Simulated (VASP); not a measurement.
The system is Hg.

```xyz
1
Lattice="2.1071 1.2165 1.9192 -2.1071 1.2165 1.9192 0.0000 -2.4331 1.9192" Properties=species:S:1:pos:R:3 pbc="T T T"
Hg    0.0000    0.0000    0.0000
```

```yaml
Program: VASP 6.6.1
Task: relaxation of cell and atoms
Functional: PBEsol
Potentials_or_basis: VASP PAW PBE potentials, release 64 (Hg_sv_GW)
Cutoff: 550 eV
k_mesh: 12 × 12 × 12
Occupations: gaussian, width 0.1 eV
Spin: no spin polarisation
```

At the start: pressure -3.5 GPa; volume 29.52 Å³/atom.

Task: How do energy, volume and symmetry change on relaxing?

Result: Over 6 steps the energy falls by 52.0 meV/atom and the volume is 25.53 Å³/atom (-13.5 %); space group R-3m (No. 166, to 0.1 Å) before and after.

Step by step:
```tsv
step	energy change (eV)	largest force (eV/Å)	pressure (GPa)	volume (Å³)
1	0.0000	0.0000	-3.52	29.52
2	-0.0445	0.0000	-1.69	26.84
3	-0.0516	0.0000	0.49	25.25
4	-0.0520	0.0000	-0.07	25.58
5	-0.0520	0.0000	0.04	25.51
6	-0.0520	0.0000	0.00	25.53
```

Final structure:
```
Hg
1.0
     2.01008    1.16052    1.82438
    -2.01008    1.16052    1.82438
     0.00000   -2.32104    1.82438
Hg
1
Direct
  0.00000 0.00000 0.00000
```

Caveat: the PAW data sets were made with another functional, which shifts forces and pressure a little.

The PBEsol cell relaxation behind this took 2.4 min (wall time) on one MPI rank of Intel Xeon Platinum 8488C (Sapphire Rapids). Command: `mpirun -np 1 vasp_std > vasp.out`. The host was shared with other jobs, which can slow a run.
